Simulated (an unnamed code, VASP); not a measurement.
Te2Mo in VASP and in the unnamed code

```xyz
6
Lattice="3.5633 0.0000 0.0000 -1.7816 3.0859 0.0000 0.0000 0.0000 14.4372" Properties=species:S:1:pos:R:3 pbc="T T T"
Te    0.0000    2.0572    9.0405
Te    1.7816    1.0286    1.8219
Te    1.7816    1.0286    5.3968
Te    0.0000    2.0572   12.6154
Mo    0.0000    2.0572    3.6093
Mo    1.7816    1.0286   10.8279
```

Alike in both runs: task single point; functional r2SCAN; k mesh 12 × 12 × 2; occupations gaussian, width 0.02 eV; no spin polarisation.

|  | VASP | unnamed code |
| --- | --- | --- |
| version | VASP 6.6.1 | unnamed code |
| potentials or method | VASP PAW PBE potentials, release 64 (Te, Mo_sv) | scalar-relativistic, plane waves, PAW |
| plane-wave cutoff (eV) | 520 | 500 |
| valence electrons in the cell | 52 | 92 |

|  | VASP | unnamed code | unnamed code less VASP |
| --- | --- | --- | --- |
| gap on the k mesh at the Fermi level (eV) | 0.98 | 0.99 | +0.010 |
| least direct gap on the mesh (eV) | 1.05 | 1.05 | -0.002 |
| pressure (GPa) | 0.4 | 0.3 | -0.11 |
| traceless stress, the component that is largest in VASP (GPa) | 0.31 | 0.25 | -0.059 |
| rms of the force components (eV/Å) | 0.014 | 0.002 | -0.0124 |

VASP's potentials were made for PBE, not for r2SCAN. Atom by atom the forces differ by 0.012 eV/Å (rms over components). The functional is the same, so the differences come from potentials, cutoffs and numerics. VASP's potentials hold 52 valence electrons a cell and the unnamed code's 92, so a difference there can come from the potentials and not from the codes.

Spin-orbit coupling is off throughout.

Run times:

- unnamed code: 110 s of wall time on 1 thread of an Intel Xeon Platinum 8259CL (Skylake/Cascade Lake), started by `dft run input.yaml --threads 1 --pin off --max-ram 2560MiB --backend cpu --events-out ev --progress --plain --runs-dir out`.

Each time is that of a single run on a host shared with other jobs, which can slow it. A run may also have computed things that aren't shown. The unnamed code was a development build.
